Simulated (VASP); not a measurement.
# Cr (Im-3m) in VASP: further runs, part 3 of 3

VASP 6.6.1.

## (5) Single point, PBE

INCAR reads:

```
SYSTEM = Cr
PREC = Accurate
ENCUT = 520
EDIFF = 1E-6
ISMEAR = 1
SIGMA = 0.03
LREAL = .FALSE.
LASPH = .TRUE.
NELM = 80
ALGO = Normal
ISIF = 2
LWAVE = .FALSE.
LCHARG = .FALSE.
GGA = PE
NBANDS = 12
```

KPOINTS reads:

```
regular mesh
0
G
  15 15 15
  0 0 0
```

POSCAR reads:

```
Cr
1.0
   -1.4243177237      1.4243177237      1.4243177237
    1.4243177237     -1.4243177237      1.4243177237
    1.4243177237      1.4243177237     -1.4243177237
Cr
1
Direct
    0.0000000000      0.0000000000      0.0000000000
```

On the command line:

```
> cat potpaw_PBE.64/Cr_pv/POTCAR > POTCAR
> mpirun -np 1 vasp_std > vasp.out
```

Run time: 9.9 s. Hardware: 1 thread of Intel Xeon 6975P-C, shared host; peak memory 0.13 GiB.

Results (log left out):

| Quantity | Value |
| --- | --- |
| Free energy | -9.5087 eV |
| Pressure | -0.9 GPa |
| Band gap on the k mesh | zero (band 6 reaches 13.30 eV, above the bottom of band 7 at 10.07 eV) |

Levels at points of the mesh, in eV from the Fermi level:
| k point | band 3 | band 4 | band 5 | band 6 | band 7 | band 8 | band 9 | band 10 |
| --- | --- | --- | --- | --- | --- | --- | --- | --- |
| (0.00, 0.00, 0.00) | -42.73 | -7.88 | -0.92 | -0.92 | -0.92 | 1.13 | 1.13 | 7.12 |

Caveat: the run has no spin polarisation.

## (6) Single point, PBE

INCAR reads:

```
SYSTEM = Cr
PREC = Accurate ; ENCUT = 520
EDIFF = 1E-7 ; ISMEAR = 1
SIGMA = 0.1 ; LREAL = .FALSE.
LASPH = .TRUE. ; NELM = 60
ALGO = Normal ; ISIF = 2
LWAVE = .FALSE. ; LCHARG = .FALSE.
GGA = PE ; NBANDS = 12
```

KPOINTS reads:

```
Automatic mesh
0
G
  15 15 15
  0 0 0
```

POSCAR is that of step 5.

Potentials or basis: VASP PAW PBE potentials, release 64 (Cr_pv).

On the command line:

```
> cat potpaw_PBE.64/Cr_pv/POTCAR > POTCAR
> mpirun -np 1 vasp_std > vasp.out
```

OUTCAR:

```text
SYSTEM = Cr
   PREC = Accurate
   ENCUT = 520
   EDIFF = 1E-7
   ISMEAR = 1
   LREAL = .FALSE.
   LASPH = .TRUE.
   NELM = 60
   ISIF = 2
   GGA = PE

 ion  position               nearest neighbor table
   1  0.000  0.000  0.000-

  LATTYP: Found a body centered cubic cell.
 ALAT       =     2.8486354474

  Lattice vectors:

 A1 = (  -1.4243177237,   1.4243177237,   1.4243177237)
 A2 = (   1.4243177237,  -1.4243177237,   1.4243177237)
 A3 = (   1.4243177237,   1.4243177237,  -1.4243177237)

Analysis of symmetry for initial positions (statically):
=====================================================================
 Subroutine PRICEL returns:
 Original cell was already a primitive cell.

 Routine SETGRP: Setting up the symmetry group for a
 body centered cubic supercell.

 Subroutine GETGRP returns: Found 48 space group operations
 (whereof 48 operations were pure point group operations)
 out of a pool of 48 trial point group operations.

The static configuration has the point symmetry O_h .

Analysis of symmetry for dynamics (positions and initial velocities):
=====================================================================
 Subroutine PRICEL returns:
 Original cell was already a primitive cell.

 Routine SETGRP: Setting up the symmetry group for a
 body centered cubic supercell.

 Subroutine GETGRP returns: Found 48 space group operations
 (whereof 48 operations were pure point group operations)
 out of a pool of 48 trial point group operations.

The dynamic configuration has the point symmetry O_h .

 Subroutine INISYM returns: Found 48 space group operations
 (whereof 48 operations are pure point group operations),
 and found     1 'primitive' translations

----------------------------------------------------------------------------------------

                                     Primitive cell

  volume of cell :      11.5579
[... 107 lines left out ...]
     AMIX_MAG =   1.60;   BMIX_MAG =  1.00
  volume/ion in A,a.u.               =      11.56        78.00
  Fermi-wavevector in a.u.,A,eV,Ry     =   1.657709  3.132616 37.388811  2.748000
  Thomas-Fermi vector in A             =   2.745415
   LORBIT       =      0    0 simple, 1 ext, 2 COOP (PROOUT), +10 PAW based schemes
   GGA     = PE    functional components
   LHFCALC =     F    Hartree Fock is set to
   AEXX    =    0.0000 exact exchange contribution
   IVDW    =     0    specifies the selected vdW correction
   LEPSILON=     F    determine dielectric tensor
   LRPA    =     F    only Hartree local field effects (RPA)
 non-spin polarized calculation
 Methfessel and Paxton  Order N= 1 SIGMA  =   0.10
  energy-cutoff  :      520.00
  volume of cell :       11.56
 maximum number of plane-waves:       324
   NGX =  9   NGY =  9   NGZ =  9

 number of electron      11.9999993 magnetization

 Free energy of the ion-electron system (eV)
  ---------------------------------------------------
  ext. energy  EPLUGINS =         0.00000000
  ---------------------------------------------------
  free energy    TOTEN  =        -9.50925838 eV

  energy without entropy =       -9.50831463  energy(sigma->0) =       -9.50894379

 E-fermi :  10.9771     XC(G=0): -13.6681

 val. band max:       10.9570199106   @ k =  -0.3333   0.4000   0.2667
 cond. band min:      10.9815889620   @ k =   0.0667   0.0667   0.0667
 fundamental gap:      0.0245690513
 Fermi energy:        10.9770597230

 k-point     1 :       0.0000    0.0000    0.0000
  band No.  band energies     occupation
      1     -31.7459      2.00000
      2     -31.7459      2.00000
      3     -31.7459      2.00000
      4       3.1095      2.00000
      5      10.0663      2.00000
      6      10.0663      2.00000
      7      10.0663      2.00000
      8      12.1195     -0.00000
      9      12.1195     -0.00000
     10      18.0959      0.00000
     11      33.2599      0.00000
     12      33.2599      0.00000
[... 331 lines left out ...]
 k-point    24 :       0.4000    0.2000    0.0000
  band No.  band energies     occupation
      1     -32.5465      2.00000
      2     -32.1630      2.00000
      3     -31.8369      2.00000
      4       7.4307      2.00000
      5       8.6199      2.00000
      6       9.8474      2.00000
      7      12.0700     -0.00000
      8      12.7122     -0.00000
      9      16.6753      0.00000
     10      18.0888      0.00000
     11      20.8039      0.00000
     12      24.8660      0.00000

 [... further k-points ...]
[... 5 lines left out ...]
  --------------------------------------------------------------------------------------
  -------------------------------------------------------------------------------------
  Total       -0.0606581     -0.0606581     -0.0606581      0.0000000     -0.0000000      0.0000000
  in kB       -8.4085040     -8.4085040     -8.4085040      0.0000000     -0.0000000      0.0000000
  external PRESSURE =      -8.4085040 kB  Pullay stress =       0.0000000 kB

 VOLUME and BASIS-vectors are now :
 -----------------------------------------------------------------------------
  energy-cutoff  :      520.00
  volume of cell :       11.56
      direct lattice vectors                 reciprocal lattice vectors
    -1.424317724  1.424317724  1.424317724     0.000000000  0.351045270  0.351045270
     1.424317724 -1.424317724  1.424317724     0.351045270  0.000000000  0.351045270
     1.424317724  1.424317724 -1.424317724     0.351045270  0.351045270  0.000000000

 POSITION                                       TOTAL-FORCE (eV/Angst)
 -----------------------------------------------------------------------------------
      0.00000      0.00000      0.00000         0.000000     -0.000000      0.000000
 -----------------------------------------------------------------------------------
    total drift:                                0.000000      0.000000      0.000000

  FREE ENERGIE OF THE ION-ELECTRON SYSTEM (eV)
  ---------------------------------------------------
  free  energy   TOTEN  =        -9.5092583770 eV

  energy  without entropy=       -9.5083146252  energy(sigma->0) =       -9.50894379
```

OSZICAR:

```text
N       E                     dE             d eps       ncg     rms          rms(c)
DAV:   1     0.792397970524E+02    0.79240E+02   -0.71520E+03  2928   0.120E+03
DAV:   2    -0.996583294898E+01   -0.89206E+02   -0.85864E+02  2952   0.295E+02
DAV:   3    -0.111823622926E+02   -0.12165E+01   -0.12063E+01  3240   0.412E+01
DAV:   4    -0.111887154533E+02   -0.63532E-02   -0.63530E-02  3020   0.296E+00
DAV:   5    -0.111887897666E+02   -0.74313E-04   -0.74313E-04  3156   0.298E-01    0.129E+01
DAV:   6    -0.953575968756E+01    0.16530E+01   -0.43612E+00  3024   0.354E+01    0.201E+00
DAV:   7    -0.951918859347E+01    0.16571E-01   -0.56897E-02  2936   0.326E+00    0.106E+00
DAV:   8    -0.950960267791E+01    0.95859E-02   -0.28430E-03  3168   0.861E-01    0.191E-01
DAV:   9    -0.950925362234E+01    0.34906E-03   -0.90133E-04  2952   0.486E-01    0.549E-02
DAV:  10    -0.950926664429E+01   -0.13022E-04   -0.41181E-05  3040   0.859E-02    0.141E-02
DAV:  11    -0.950925837160E+01    0.82727E-05   -0.41460E-06  2960   0.353E-02    0.132E-03
DAV:  12    -0.950925837702E+01   -0.54235E-08   -0.11149E-08  1776   0.158E-03
   1 F= -.95092584E+01 E0= -.95089438E+01  d E =-.943752E-03
```

stdout:

```text
POSCAR found type information on POSCAR Cr
 POSCAR found :  1 types and       1 ions
 scaLAPACK will be used
 LDA part: xc-table for (Slater+PW92), standard interpolation
 POSCAR, INCAR and KPOINTS ok, starting setup
 FFT: planning ... GRIDC
 FFT: planning ... GRID_SOFT
 FFT: planning ... GRID
 WAVECAR not read
 entering main loop
```

Wall time 10 s (1 thread of Intel Xeon 6975P-C, shared host); peak memory 0.13 GiB.

What came out:

| Item | Value |
| --- | --- |
| Free energy | -9.5093 eV |
| Pressure | -0.8 GPa |
| Band gap on the k mesh | zero (band 6 reaches 13.29 eV, above the bottom of band 7 at 10.07 eV) |

Levels at points of the mesh, in eV from the Fermi level:
```
           k point  band 2  band 3  band 4  band 5  band 6  band 7  band 8  band 9  band 10  band 11
(0.00, 0.00, 0.00)  -42.72  -42.72   -7.87   -0.91   -0.91   -0.91    1.14    1.14     7.12    22.28
```

Caveat: the run has no spin polarisation.

## (7) Overview

```csv
smearing,gap on the mesh (eV),pressure (GPa)
methfessel-paxton 0.3 eV,none,-0.7
methfessel-paxton 0.6 eV,none,-1.2
methfessel-paxton 1 eV,none,-2.9
methfessel-paxton 0.03 eV,none,-0.9
methfessel-paxton 0.1 eV,none,-0.8
```

Alike in all rows: task single point; level PBE; potentials or basis VASP PAW PBE potentials, release 64 (Cr_pv); no spin polarisation; cell as given; k mesh 15 × 15 × 15; cutoff (eV) 520.

Every run on the cell as given and a fine mesh finds a metal.

Caveats: the run has no spin polarisation.

Absolute energies hang on the potentials; compare differences alone.
